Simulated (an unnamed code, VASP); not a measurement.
## AlNi: VASP beside the unnamed code

INCAR

```
PREC = Accurate
ENCUT = 520
EDIFF = 1E-6
ISMEAR = 0
SIGMA = 0.15
LREAL = False
LASPH = True
NELM = 100
ALGO = Fast
ISIF = 2
LWAVE = False
LCHARG = True
GGA = PS
LELF = True
LVHAR = True
NBANDS = 28
```

File KPOINTS:

```
regular mesh
0
Gamma
  15 15 5
```

File POSCAR:

```
AlNi
1.0
    0.0000000000     -2.8618233747      0.0000000000
    0.0000000000      0.0000000000     -2.8618233747
   10.5854701242     -0.2384852812     -0.2384852812
Al Ni
3 3
Direct
    0.9943676266     -0.0056323734      0.0675884807
    0.9718381330     -0.0281618670      0.3379424037
    0.9493086394     -0.0506913606      0.6082963267
    0.4380438926      0.4380438926      0.7434732882
    0.4831028798      0.4831028798      0.2027654422
    0.4605733862      0.4605733862      0.4731193652
```

Input for the unnamed code:

```yaml
crystal:
  lattice:
    - [0.0, -2.8618233747, 0.0]
    - [0.0, 0.0, -2.8618233747]
    - [10.5854701242, -0.2384852812, -0.2384852812]
  atoms:
    - { symbol: Al, position: [0.9943676266, -0.0056323734, 0.0675884807] }
    - { symbol: Al, position: [0.971838133, -0.028161867, 0.3379424037] }
    - { symbol: Al, position: [0.9493086394, -0.0506913606, 0.6082963267] }
    - { symbol: Ni, position: [0.4380438926, 0.4380438926, 0.7434732882] }
    - { symbol: Ni, position: [0.4831028798, 0.4831028798, 0.2027654422] }
    - { symbol: Ni, position: [0.4605733862, 0.4605733862, 0.4731193652] }
basis:
  ecutwfc: 520.0
kpoints:
  mp_grid: { grid: [15, 15, 5] }
hamiltonian:
  xc: pbesol
  pseudopotentials: { kind: paw, paw: { folder: soft_1 } }
scf:
  occupations: { method: gaussian, width: 0.15 }
output:
  forces: true
  stress: true
  eigenvalues: true
```

Alike in both runs: task single point; functional PBEsol; k mesh 15 × 15 × 5; occupations gaussian, width 0.15 eV; no spin polarisation.

|  | VASP | unnamed code |
| --- | --- | --- |
| version | VASP 6.6.1 | unnamed code |
| potentials or method | VASP PAW PBE potentials, release 64 (Al, Ni) | scalar-relativistic, plane waves, PAW |
| plane-wave cutoff (eV) | 520 | 520 |
| valence electrons in the cell | 39 | 63 |

|  | VASP | unnamed code | unnamed code less VASP |
| --- | --- | --- | --- |
| gap on the k mesh at the Fermi level (eV) | none | none | - |
| pressure (GPa) | -5.9 | -6.2 | -0.30 |
| traceless stress, the component that is largest in VASP (GPa) | -0.38 | -0.34 | +0.031 |
| rms of the force components (eV/Å) | 0.259 | 0.262 | +0.0023 |

VASP's potentials were made for PBE, not for PBEsol, and the unnamed code warns of the same on its side. Atom by atom the forces differ by 0.005 eV/Å (rms over components). A gap of «none» marks a metal or a gap that the smearing closes. The functional is the same, so the differences come from potentials, cutoffs and numerics. VASP's potentials hold 39 valence electrons a cell and the unnamed code's 63, so a difference there can come from the potentials and not from the codes.

Run times:

- unnamed code: 41 s of wall time on 4 threads of an Arm Neoverse V1, started by `dft run input.yaml --threads 4 --pin off --max-ram 8192MiB --backend cpu --events-out ev --progress --plain --runs-dir out`.

Each time is that of a single run on a host shared with other jobs, which can slow it. A run may also have computed things that aren't shown. The unnamed code was a development build. These times show the scale of the cost.
